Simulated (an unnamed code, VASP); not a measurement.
# Two plane-wave programs on NaBe3

```
Na Be
1.0
     3.71126    0.00000    0.00000
     0.00000    6.31215    0.00000
     0.00000    0.00000    5.28001
Na Be
2 6
Direct
  0.00000 0.00000 0.54069
  0.50000 0.50000 0.45931
  0.00000 0.17022 0.02880
  0.00000 0.82978 0.02880
  0.50000 0.67022 0.97120
  0.50000 0.32978 0.97120
  0.50000 0.00000 0.03955
  0.00000 0.50000 0.96045
```

Alike in both runs: functional PBE; k mesh 6 × 4 × 4; occupations gaussian, width 0.1 eV; no spin polarisation.

The unnamed code relaxed the structure, and its values are those at the end. VASP's run is a single point on that final structure, the one shown.

```csv
,VASP,unnamed code
version,VASP 6.6.1,unnamed code
potentials or method,"VASP PAW PBE potentials, release 64 (Na_pv, Be)","scalar-relativistic, plane waves, PAW"
plane-wave cutoff (eV),520,420
valence electrons in the cell,26,30
```

```csv
,VASP,unnamed code,unnamed code less VASP
gap on the k mesh at the Fermi level (eV),none,none,-
pressure (GPa),0.0,0.0,-0.07
rms of the force components (eV/Å),0.011,0.011,+0.0006
```

A gap of «none» marks a metal or a gap that the smearing closes. The functional is the same, so the differences come from potentials, cutoffs and numerics. VASP's potentials hold 26 valence electrons a cell and the unnamed code's 30, so a difference there can come from the potentials and not from the codes.

Time and hardware:

|  | unnamed code | VASP |
| --- | --- | --- |
| wall time | 33 s | not given |
| run on | 1 thread | 1 core |
| processor | Arm Neoverse N1 | Intel Xeon Platinum 8375C (Ice Lake) |
| launch command | `dft run input.yaml --threads 1 --pin off --max-ram 2560MiB --backend cpu --events-out ev --progress --plain --runs-dir out` | `mpirun -np 1 vasp_std > vasp.out` |

Each time is that of a single run on a shared host, so it is rough. The unnamed code's time covers its whole relaxation, of 3 steps. The unnamed code was a development build.
